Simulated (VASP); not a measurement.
Crystal: GaP.

```
Ga P
1.0
     0.00000    2.72550    2.72550
     2.72550    0.00000    2.72550
     2.72550    2.72550    0.00000
Ga P
1 1
Direct
  0.00000 0.00000 0.00000
  0.25000 0.25000 0.25000
```

| Property | Result |
| --- | --- |
| Program | VASP 6.6.1 |
| Task | relaxation of cell and atoms |
| Functional | PBE |
| Potentials or basis | VASP PAW PBE potentials, release 64 (Ga_d, P) |
| Cutoff | 500 eV |
| k mesh | 8 × 8 × 8 |
| Occupations | gaussian, width 0.02 eV |
| Spin | no spin polarisation |

At the start: pressure 2.4 GPa; volume 20.25 Å³/atom.

Task: Where does the relaxation end?

Result: Over 3 steps the energy falls by 4.5 meV/atom and the volume is 20.86 Å³/atom (+3.0 %); space group F-43m (No. 216, to 0.1 Å) before and after.

The path:
```csv
step,energy change (eV),largest force (eV/Å),pressure (GPa),volume (Å³)
1,0.0000,0.0000,2.45,40.49
2,-0.0069,0.0000,-1.08,42.33
3,-0.0090,0.0000,0.00,41.71
```

Final structure:
```
CELL_PARAMETERS angstrom
0.00000 2.75259 2.75259
2.75259 0.00000 2.75259
2.75259 2.75259 0.00000
ATOMIC_POSITIONS crystal
Ga 0.00000 0.00000 0.00000
P 0.25000 0.25000 0.25000
```

The PBE cell relaxation behind this (2 atoms in its input) took 39 s on one MPI rank of Intel Xeon 8481C. Command: `mpirun -np 1 vasp_std > vasp.out`. The host was shared with other jobs.
